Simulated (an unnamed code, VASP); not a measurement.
## One calculation of NaAl2O3, two programs

```
CELL_PARAMETERS angstrom
-1.85648 1.85648 5.06516
1.85648 -1.85648 5.06516
1.85648 1.85648 -5.06516
ATOMIC_POSITIONS crystal
Na 0.50000 0.50000 0.00000
Al 0.82235 0.82235 0.00000
Al 0.17765 0.17765 0.00000
O 0.25000 0.75000 0.50000
O 0.75000 0.25000 0.50000
O 0.00000 0.00000 0.00000
```

Alike in both runs: task single point; functional PBE; k mesh 12 × 12 × 12; occupations gaussian, width 0.1 eV; no spin polarisation.

|  | VASP | unnamed code |
| --- | --- | --- |
| version | VASP 6.6.1 | unnamed code |
| potentials or method | VASP PAW PBE potentials, release 64 (Na_pv, Al, O) | scalar-relativistic, plane waves, PAW |
| plane-wave cutoff (eV) | 520 | 420 |
| valence electrons in the cell | 31 | 33 |

The unnamed code gave:

* gap on the k mesh at the Fermi level (eV): none
* pressure (GPa): 0.0

What did VASP give for the same quantities?

gap on the k mesh at the Fermi level (eV): none; pressure (GPa): -0.1.

A gap of «none» marks a metal or a gap that the smearing closes. VASP's potentials hold 31 valence electrons a cell and the unnamed code's 33, so a difference there can come from the potentials and not from the codes.

Cost of the runs:

|  | VASP | unnamed code |
| --- | --- | --- |
| wall time | not given | 174 s |
| run on | 1 core | 1 thread |
| processor | AMD EPYC 9R45 (Zen 5) | Arm Neoverse N1 |
| launch command | `mpirun -np 1 vasp_std > vasp.out` | `dft run input.yaml --threads 1 --pin off --max-ram 2560MiB --backend cpu --events-out ev --progress --plain --runs-dir out` |

Each time is that of a single run on a host shared with other jobs, which can slow it. A run may also have computed things that aren't shown. The unnamed code was a development build. These times show the scale of the cost.
